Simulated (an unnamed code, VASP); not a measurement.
Two plane-wave programs on NiO

```
CELL_PARAMETERS angstrom
0.00000 2.06217 2.06217
2.06217 0.00000 2.06217
2.06217 2.06217 0.00000
ATOMIC_POSITIONS crystal
Ni 0.00000 0.00000 0.00000
O 0.75000 0.75000 0.75000
```

Alike in both runs: functional PBE-based screened hybrid with a share of 0.25 of exact exchange and HFSCREEN = 0.3; k mesh 6 × 6 × 6; occupations fermi-dirac, width 0.05 eV; collinear spin.

|  | VASP | unnamed code |
| --- | --- | --- |
| version | VASP 6.6.1 | unnamed code |
| potentials or method | VASP PAW PBE potentials, release 64 (Ni, O) | unnamed-code PAW |
| plane-wave cutoff (eV) | 520 | 420 |
| valence electrons in the cell | 16 | 24 |
| task | single point | band structure |

VASP gave:

* gap on the k mesh at the Fermi level (eV): none
* net moment per atom (μB): 1.00
* size of the moment on the site where the two differ most (μB): 1.62

**Question.** What did the unnamed code give for the same quantities?

**Answer.** gap on the k mesh at the Fermi level (eV): none; net moment per atom (μB): 1.00; size of the moment on the site where the two differ most (μB): 1.61.

VASP's potentials were made for PBE, not for PBE-based screened hybrid. Site moments also hang on the region over which each program counts them. A gap of «none» marks a metal or a gap that the smearing closes. With one functional, cell and mesh, what is left measures potentials, basis and numerics. VASP's potentials hold 16 valence electrons a cell and the unnamed code's 24, so a difference there can come from the potentials and not from the codes.

The k mesh is coarse, so the values compare programs but aren't converged. Noted on the unnamed code's run: the magnetic or orbital state may not be the lowest.

Cost of the runs:

- unnamed code: 78 s of wall time on 1 NVIDIA H100 GPU, with 2 threads of an AMD EPYC 7R13 (Zen 3).

Each run was timed once on a host shared with other jobs, which can slow it. A run may also have computed things that aren't shown. The unnamed code was a development build. These times show the scale of the cost.
